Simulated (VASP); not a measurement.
# TlBr (Pm-3m) in VASP: notebook, part 2 of 2

VASP 6.6.1. Earlier steps stand in the parts before.

## Step 4: Elastic constants, PBEsol

This run uses another cell than the first one, of 25.38 Å³/atom.

File INCAR:

```
ALGO     = Normal         # electronic algorithm
EDIFF    = 1E-8           # SCF threshold, eV
ENCUT    = 500            # plane-wave cutoff, eV
GGA      = PS             # functional
GGA_COMPAT= False        
IBRION   = 6              # ionic algorithm
ISIF     = 3              # what is computed and relaxed
ISMEAR   = 0              # smearing method
LASPH    = True           # aspherical terms in the spheres
LCHARG   = False          # write CHGCAR
LREAL    = False          # projectors in reciprocal space
LWAVE    = False          # write WAVECAR
NBANDS   = 17             # bands
NELM     = 120            # most SCF steps
NFREE    = 2            
NSW      = 1              # ionic steps
POTIM    = 0.015          # step
PREC     = Accurate       # precision mode
SIGMA    = 0.01           # smearing width, eV
```

File KPOINTS:

```
k-points
0
Gamma
  6 6 6
```

File POSCAR:

```
TlBr
1.0
    3.7026696142      0.0000000000      0.0000000000
    0.0000000000      3.7026696142      0.0000000000
    0.0000000000      0.0000000000      3.7026696142
Tl Br
1 1
Direct
    0.0000000000      0.0000000000      0.0000000000
    0.5000000000      0.5000000000      0.5000000000
```

Potentials or basis: VASP PAW PBE potentials, release 64 (Tl_d, Br).

The run is started by

```sh
cat potpaw_PBE.64/Tl_d/POTCAR potpaw_PBE.64/Br/POTCAR > POTCAR
mpirun -np 1 vasp_std > vasp.out
```

OUTCAR:

```text
EDIFF = 1E-8
   ENCUT = 500
   GGA = PS
   IBRION = 6
   ISIF = 3
   ISMEAR = 0
   LASPH = True
   LREAL = False
   NELM = 120
   NFREE = 2
   NSW = 1
   POTIM = 0.015
   PREC = Accurate

 ion  position               nearest neighbor table
   1  0.000  0.000  0.000-   2 3.21   2 3.21   2 3.21   2 3.21   2 3.21   2 3.21   2 3.21   2 3.21

   2  0.500  0.500  0.500-   1 3.21   1 3.21   1 3.21   1 3.21   1 3.21   1 3.21   1 3.21   1 3.21

  LATTYP: Found a simple cubic cell.
 ALAT       =     3.7026696142

  Lattice vectors:

 A1 = (   3.7026696142,   0.0000000000,   0.0000000000)
 A2 = (   0.0000000000,   3.7026696142,   0.0000000000)
 A3 = (   0.0000000000,   0.0000000000,   3.7026696142)

Analysis of symmetry for initial positions (statically):
=====================================================================
 Subroutine PRICEL returns:
 Original cell was already a primitive cell.

 Routine SETGRP: Setting up the symmetry group for a
 simple cubic supercell.

 Subroutine GETGRP returns: Found 48 space group operations
 (whereof 48 operations were pure point group operations)
 out of a pool of 48 trial point group operations.

The static configuration has the point symmetry O_h .

Analysis of symmetry for dynamics (positions and initial velocities):
=====================================================================
 Subroutine PRICEL returns:
 Original cell was already a primitive cell.

 Routine SETGRP: Setting up the symmetry group for a
 simple cubic supercell.

 Subroutine GETGRP returns: Found 48 space group operations
 (whereof 48 operations were pure point group operations)
 out of a pool of 48 trial point group operations.

The dynamic configuration has the point symmetry O_h .

 Subroutine INISYM returns: Found 48 space group operations
 (whereof 48 operations are pure point group operations),
 and found     1 'primitive' translations

----------------------------------------------------------------------------------------

                                     Primitive cell

  volume of cell :      50.7627

  direct lattice vectors                    reciprocal lattice vectors
     3.702669614  0.000000000  0.000000000     0.270075406  0.000000000  0.000000000
     0.000000000  3.702669614  0.000000000     0.000000000  0.270075406  0.000000000
     0.000000000  0.000000000  3.702669614     0.000000000  0.000000000  0.270075406

  length of vectors
     3.702669614  3.702669614  3.702669614     0.270075406  0.270075406  0.270075406

  position of ions in fractional coordinates (direct lattice)
     0.000000000  0.000000000  0.000000000
[... 223 lines left out ...]
  FREE ENERGIE OF THE ION-ELECTRON SYSTEM (eV)
  ---------------------------------------------------
  free  energy   TOTEN  =        -5.8233874293 eV

  energy  without entropy=       -5.8233874293  energy(sigma->0) =       -5.82338743

[... ionic steps 4 to 14 ...]

--------------------------------------- Ionic step       15  -------------------------------------------

 number of electron      20.0000003 magnetization

------------------------ aborting loop because EDIFF is reached ----------------------------------------
[... 67 lines left out ...]
--------------------------------------- Ionic step       17  -------------------------------------------

 number of electron      20.0000003 magnetization

 Free energy of the ion-electron system (eV)
  ---------------------------------------------------
  ext. energy  EPLUGINS =         0.00000000
  ---------------------------------------------------
  free energy    TOTEN  =        -5.85919966 eV

  energy without entropy =       -5.85919966  energy(sigma->0) =       -5.85919966

 E-fermi :   5.0239     XC(G=0): -10.2417

 val. band max:        4.9765384070   @ k =   0.0000   0.5000   0.0000
 cond. band min:       5.8527922056   @ k =   0.5000   0.5000   0.5000
 fundamental gap:      0.8762537986
 Fermi energy:         5.0239320747

 k-point     1 :       0.0000    0.0000    0.0000
  band No.  band energies     occupation
      1     -10.3869      2.00000
      2      -5.8165      2.00000
      3      -5.8164      2.00000
      4      -5.4811      2.00000
      5      -5.4811      2.00000
      6      -5.4810      2.00000
[... 457 lines left out ...]
      4      -5.5392      2.00000
      5      -5.5183      2.00000
      6      -5.5039      2.00000
[... 9 lines left out ...]
     16      16.6758      0.00000
     17      16.8763      0.00000

 [... further k-points ...]
[... 5 lines left out ...]
  --------------------------------------------------------------------------------------
  -------------------------------------------------------------------------------------
  Total        2.2100422      2.2104269      2.2104269      0.0000000      0.0000000      0.0000000
  in kB       69.7535418     69.7656846     69.7656846      0.0000000      0.0000000      0.0000000
  external PRESSURE =      69.7616370 kB  Pullay stress =       0.0000000 kB
[... 17 lines left out ...]
  FREE ENERGIE OF THE ION-ELECTRON SYSTEM (eV)
  ---------------------------------------------------
  free  energy   TOTEN  =        -5.8591996615 eV

  energy  without entropy=       -5.8591996615  energy(sigma->0) =       -5.85919966

 INTERNAL STRAIN TENSORS FROM STRAINED CELLS
 ============================================

 INTERNAL STRAIN TENSOR FOR ION    1 for displacements in x,y,z  (eV/Angst):
          X           Y           Z          XY          YZ          ZX
  --------------------------------------------------------------------------------
  x     0.00000     0.00000     0.00000     0.00000     0.00000     0.00000
  y     0.00000     0.00000     0.00000     0.00000     0.00000     0.00000
  z     0.00000     0.00000     0.00000     0.00000     0.00000     0.00000

 INTERNAL STRAIN TENSORS FROM DISPLACED ATOMS
 ============================================

 INTERNAL STRAIN TENSOR FOR ION    1 for displacements in x,y,z  (eV/Angst):
          X           Y           Z          XY          YZ          ZX
  --------------------------------------------------------------------------------
  x     0.00000     0.00000     0.00000     0.00000     0.00000     0.00000
  y     0.00000     0.00000     0.00000     0.00000     0.00000     0.00000
  z     0.00000     0.00000     0.00000     0.00000     0.00000     0.00000

 INTERNAL STRAIN TENSOR FOR ION    2 for displacements in x,y,z  (eV/Angst):
          X           Y           Z          XY          YZ          ZX
  --------------------------------------------------------------------------------
  x     0.00000     0.00000     0.00000     0.00000     0.00000     0.00000
  y     0.00000     0.00000     0.00000     0.00000     0.00000     0.00000
  z     0.00000     0.00000     0.00000     0.00000     0.00000     0.00000

 Eigenvectors and eigenvalues of the dynamical matrix
 ----------------------------------------------------

   1 f  =    2.467827 THz    15.505813 2PiTHz   82.317839 cm-1    10.206107 meV
             X         Y         Z           dx          dy          dz
      0.000000  0.000000  0.000000    -0.531247    0.000000    0.000000
      1.851335  1.851335  1.851335     0.847217    0.000000    0.000000
[... 21 lines left out ...]
   6 f/i=    0.003161 THz     0.019861 2PiTHz    0.105440 cm-1     0.013073 meV
             X         Y         Z           dx          dy          dz
      0.000000  0.000000  0.000000    -0.000000    0.000000   -0.847217
      1.851335  1.851335  1.851335     0.000000    0.000000   -0.531247

--------------------------------------------------------------------------------------------------------

 ELASTIC MODULI CONTR FROM IONIC RELAXATION (kBar)
 Direction    XX          YY          ZZ          XY          YZ          ZX
 --------------------------------------------------------------------------------
 XX           0.0000      0.0000      0.0000      0.0000      0.0000      0.0000
 YY           0.0000      0.0000      0.0000      0.0000      0.0000      0.0000
 ZZ           0.0000      0.0000      0.0000      0.0000      0.0000      0.0000
 XY           0.0000      0.0000      0.0000      0.0000      0.0000      0.0000
 YZ           0.0000      0.0000      0.0000      0.0000      0.0000      0.0000
 ZX           0.0000      0.0000      0.0000      0.0000      0.0000      0.0000
 --------------------------------------------------------------------------------

 TOTAL ELASTIC MODULI (kBar)
 Direction    XX          YY          ZZ          XY          YZ          ZX
 --------------------------------------------------------------------------------
 XX         705.4115    440.0127    440.0127      0.0000      0.0000      0.0000
 YY         440.0127    705.4115    440.0127      0.0000      0.0000     -0.0000
 ZZ         440.0127    440.0127    705.4115      0.0000      0.0000     -0.0000
 XY           0.0000      0.0000      0.0000    282.0812      0.0000      0.0000
 YZ           0.0000      0.0000      0.0000      0.0000    282.0812      0.0000
 ZX           0.0000     -0.0000     -0.0000      0.0000      0.0000    282.0812
 --------------------------------------------------------------------------------
```

It took 10 min on 1 thread of Intel Xeon 8259CL, shared host; peak memory 0.25 GiB.

What came out:

* Elastic constants C11, C12, C44: 78, 51, 28 GPa
* Voigt bulk modulus: 60 GPa
* Highest phonon frequency at Γ, LO-TO splitting left out: 82 cm⁻¹

Phonon frequencies in cm⁻¹ (negative: imaginary):
| q point | frequencies |
| --- | --- |
| (0.000, 0.000, 0.000) | 0 0 0 82 82 82 |

Elastic tensor in Voigt notation (GPa, in the Cartesian axes of the cell as first typed):
```
78 51 51  0  0  0
51 78 51  0  0  0
51 51 78  0  0  0
 0  0  0 28  0  0
 0  0  0  0 28  0
 0  0  0  0  0 28
```

Clamped-ion elastic tensor (GPa):
```
78 51 51  0  0  0
51 78 51  0  0  0
51 51 78  0  0  0
 0  0  0 28  0  0
 0  0  0  0 28  0
 0  0  0  0  0 28
```

Note on the elastic constants: the cell is under a pressure of 7.0 GPa, the mean of the first three numbers on the first "in kB" line of OUTCAR. That line isn't among those quoted here. By the convention of its IBRION = 6 tables, VASP leaves the pressure out of the nine constants of the upper-left block (C11, C12, …, C33). The slopes of stress against strain, which give the moduli and decide stability, include it. So 7.0 GPa was added to those nine, and the others, such as C44, are unchanged. That makes C11 78 GPa in place of 71, and the Voigt bulk modulus 60 GPa in place of 53. The table in the OUTCAR excerpt is as VASP printed it.

Caveat: the cell is under stress, which shifts elastic constants; the PAW data sets were made with another functional, which shifts forces and pressure a little; spin-orbit coupling is left out, which moves the levels of the heavy elements.

## Step 5: Elastic constants, PBEsol

This run uses another cell than the first one, of 26.86 Å³/atom.

File INCAR:

```
PREC     = Accurate       # precision mode
ENCUT    = 500            # plane-wave cutoff, eV
EDIFF    = 1E-8           # SCF threshold, eV
ISMEAR   = 0              # smearing method
SIGMA    = 0.01           # smearing width, eV
LREAL    = F              # projectors in reciprocal space
LASPH    = T              # aspherical terms in the spheres
NELM     = 120            # most SCF steps
ALGO     = Normal         # electronic algorithm
ISIF     = 3              # what is computed and relaxed
LWAVE    = F              # write WAVECAR
LCHARG   = F              # write CHGCAR
GGA      = PS             # functional
NBANDS   = 17             # bands
IBRION   = 6              # ionic algorithm
NFREE    = 2            
POTIM    = 0.015          # step
NSW      = 1              # ionic steps
GGA_COMPAT= F
```

File KPOINTS:

```
regular mesh
0
Gamma
  6 6 6
```

File POSCAR:

```
TlBr
1.0
    3.7730992484      0.0000000000      0.0000000000
    0.0000000000      3.7730992484      0.0000000000
    0.0000000000      0.0000000000      3.7730992484
Tl Br
1 1
Direct
    0.0000000000      0.0000000000      0.0000000000
    0.5000000000      0.5000000000      0.5000000000
```

The run is started by

```sh
cat potpaw_PBE.64/Tl_d/POTCAR potpaw_PBE.64/Br/POTCAR > POTCAR
mpirun -np 1 vasp_std > vasp.out
```

It took 11 min on 1 thread of Intel Xeon 8259CL, shared host; peak memory 0.25 GiB.

It converged, with:

```yaml
Elastic_constants_C11_C12_C44: 64, 38, 21 GPa
Voigt_bulk_modulus: 46 GPa
Highest_phonon_frequency_at_Γ_LO-TO_splitting_left_out: 68 cm⁻¹
```

Phonon frequencies in cm⁻¹ (negative: imaginary):
| q point | frequencies |
| --- | --- |
| (0.000, 0.000, 0.000) | 0 0 0 68 68 68 |

Elastic tensor in Voigt notation (GPa, in the Cartesian axes of the cell as first typed):
```
64 38 38  0  0  0
38 64 38  0  0  0
38 38 64  0  0  0
 0  0  0 21  0  0
 0  0  0  0 21  0
 0  0  0  0  0 21
```

Clamped-ion elastic tensor (GPa):
```
64 38 38  0  0  0
38 64 38  0  0  0
38 38 64  0  0  0
 0  0  0 21  0  0
 0  0  0  0 21  0
 0  0  0  0  0 21
```

Note on the elastic constants: here the cell is under a pressure of 4.0 GPa, so 4.0 GPa was added to the nine constants of the upper-left block (C11, C12, …, C33). That makes C11 64 GPa in place of 60, and the Voigt bulk modulus 46 GPa in place of 42.

Caveat: the cell is under stress, which shifts elastic constants; the PAW data sets were made with another functional, which shifts forces and pressure a little; spin-orbit coupling is left out, which moves the levels of the heavy elements.

## Step 6: Elastic constants, PBEsol

This run uses another cell than the first one, of 28.18 Å³/atom.

File INCAR:

```
  ALGO = Normal
  EDIFF = 1E-8
  ENCUT = 500
  GGA = PS
  GGA_COMPAT = False
  IBRION = 6
  ISIF = 3
  ISMEAR = 0
  LASPH = True
  LCHARG = False
  LREAL = False
  LWAVE = False
  NBANDS = 17
  NELM = 120
  NFREE = 2
  NSW = 1
  POTIM = 0.015
  PREC = Accurate
  SIGMA = 0.01
```

File KPOINTS:

```
k-points
0
Gamma
  6 6 6
```

File POSCAR:

```
TlBr
1.0
    3.8340344499      0.0000000000      0.0000000000
    0.0000000000      3.8340344499      0.0000000000
    0.0000000000      0.0000000000      3.8340344499
Tl Br
1 1
Direct
    0.0000000000      0.0000000000      0.0000000000
    0.5000000000      0.5000000000      0.5000000000
```

Potentials or basis: VASP PAW PBE potentials, release 64 (Tl_d, Br).

The run is started by

```sh
cat potpaw_PBE.64/Tl_d/POTCAR potpaw_PBE.64/Br/POTCAR > POTCAR
mpirun -np 1 vasp_std > vasp.out
```

OUTCAR:

```text
EDIFF = 1E-8
   ENCUT = 500
   GGA = PS
   IBRION = 6
   ISIF = 3
   ISMEAR = 0
   LASPH = True
   LREAL = False
   NELM = 120
   NFREE = 2
   NSW = 1
   POTIM = 0.015
   PREC = Accurate

 ion  position               nearest neighbor table
   1  0.000  0.000  0.000-   2 3.32   2 3.32   2 3.32   2 3.32   2 3.32   2 3.32   2 3.32   2 3.32
[... 927 lines left out ...]
             X         Y         Z           dx          dy          dz
      0.000000  0.000000  0.000000     0.524940   -0.000000    0.000000
      1.917017  1.917017  1.917017    -0.851139    0.000000    0.000000
[... 21 lines left out ...]
   6 f/i=    0.010375 THz     0.065187 2PiTHz    0.346069 cm-1     0.042907 meV
             X         Y         Z           dx          dy          dz
      0.000000  0.000000  0.000000    -0.000000   -0.000000    0.851139
      1.917017  1.917017  1.917017     0.000000    0.000000    0.524940

--------------------------------------------------------------------------------------------------------

 ELASTIC MODULI CONTR FROM IONIC RELAXATION (kBar)
 Direction    XX          YY          ZZ          XY          YZ          ZX
 --------------------------------------------------------------------------------
 XX           0.0000      0.0000      0.0000      0.0000      0.0000      0.0000
 YY           0.0000      0.0000      0.0000      0.0000      0.0000      0.0000
 ZZ           0.0000      0.0000      0.0000      0.0000      0.0000      0.0000
 XY           0.0000      0.0000      0.0000      0.0000      0.0000      0.0000
 YZ           0.0000      0.0000      0.0000      0.0000      0.0000      0.0000
 ZX           0.0000      0.0000      0.0000      0.0000      0.0000      0.0000
 --------------------------------------------------------------------------------

 TOTAL ELASTIC MODULI (kBar)
 Direction    XX          YY          ZZ          XY          YZ          ZX
 --------------------------------------------------------------------------------
 XX         519.9951    264.9335    264.9335      0.0000      0.0000      0.0000
 YY         264.9335    519.9951    264.9335     -0.0000      0.0000      0.0000
 ZZ         264.9335    264.9335    519.9951     -0.0000      0.0000      0.0000
 XY           0.0000     -0.0000     -0.0000    157.1848      0.0000      0.0000
 YZ           0.0000      0.0000      0.0000      0.0000    157.1848      0.0000
 ZX           0.0000      0.0000      0.0000      0.0000      0.0000    157.1848
 --------------------------------------------------------------------------------
```

OSZICAR:

```text
N       E                     dE             d eps       ncg     rms          rms(c)
DAV:   1     0.998752374446E+02    0.99875E+02   -0.97854E+03   696   0.101E+03
DAV:   2    -0.245576805124E+01   -0.10233E+03   -0.98762E+02   874   0.225E+02
[... 187 lines left out ...]
DAV:   2    -0.600886211472E+01   -0.25436E-02   -0.26215E-02  1497   0.781E-01    0.506E-02
DAV:   3    -0.600882730539E+01    0.34809E-04   -0.10188E-04  1637   0.625E-02    0.341E-02
DAV:   4    -0.600881367080E+01    0.13635E-04   -0.89256E-05  1439   0.455E-02    0.116E-02
DAV:   5    -0.600881473531E+01   -0.10645E-05   -0.13438E-05  1435   0.175E-02    0.413E-03
DAV:   6    -0.600881490526E+01   -0.16995E-06   -0.65993E-07  1637   0.482E-03    0.231E-03
DAV:   7    -0.600881480585E+01    0.99407E-07   -0.25418E-07  1512   0.274E-03    0.627E-04
DAV:   8    -0.600881480921E+01   -0.33569E-08   -0.40570E-08  1452   0.925E-04
  17 F= -.60088148E+01 E0= -.60088148E+01  d E =-.441638E-50
```

stdout:

```text
POSCAR found type information on POSCAR TlBr
 POSCAR found :  2 types and       2 ions
 scaLAPACK will be used
 -----------------------------------------------------------------------------
|                                                                             |
|                                                                             |
|     You enforced a specific xc type in the INCAR file but a different       |
|     I HOPE YOU KNOW WHAT YOU ARE DOING!                                     |
|                                                                             |
[... 33 lines left out ...]
 Finite differences progress:
 bond charge predicted
 Finite differences progress:
 bond charge predicted
 Finite differences progress:
 bond charge predicted
 Finite differences progress:
 bond charge predicted
 Finite differences progress:
 bond charge predicted
 Finite differences progress:
```

It took 12 min on 1 thread of Intel Xeon 8259CL, shared host; peak memory 0.26 GiB.

What came out:

| Property | Result |
| --- | --- |
| Elastic constants C11, C12, C44 | 54, 28, 16 GPa |
| Voigt bulk modulus | 37 GPa |
| Highest phonon frequency at Γ, LO-TO splitting left out | 56 cm⁻¹ |

Phonon frequencies in cm⁻¹ (negative: imaginary):
```tsv
q point	frequencies
(0.000, 0.000, 0.000)	0 0 0 56 56 56
```

Elastic tensor in Voigt notation (GPa, in the Cartesian axes of the cell as first typed):
```
54 28 28  0  0  0
28 54 28  0  0  0
28 28 54  0  0  0
 0  0  0 16  0  0
 0  0  0  0 16  0
 0  0  0  0  0 16
```

Clamped-ion elastic tensor (GPa):
```
54 28 28  0  0  0
28 54 28  0  0  0
28 28 54  0  0  0
 0  0  0 16  0  0
 0  0  0  0 16  0
 0  0  0  0  0 16
```

Note on the elastic constants: here the cell is under a pressure of 2.0 GPa, so 2.0 GPa was added to the nine constants of the upper-left block (C11, C12, …, C33). That makes C11 54 GPa in place of 52, and the Voigt bulk modulus 37 GPa in place of 35. The table in the OUTCAR excerpt is as VASP printed it.

Caveat: the cell is under stress, which shifts elastic constants; the PAW data sets were made with another functional, which shifts forces and pressure a little; spin-orbit coupling is left out, which moves the levels of the heavy elements.
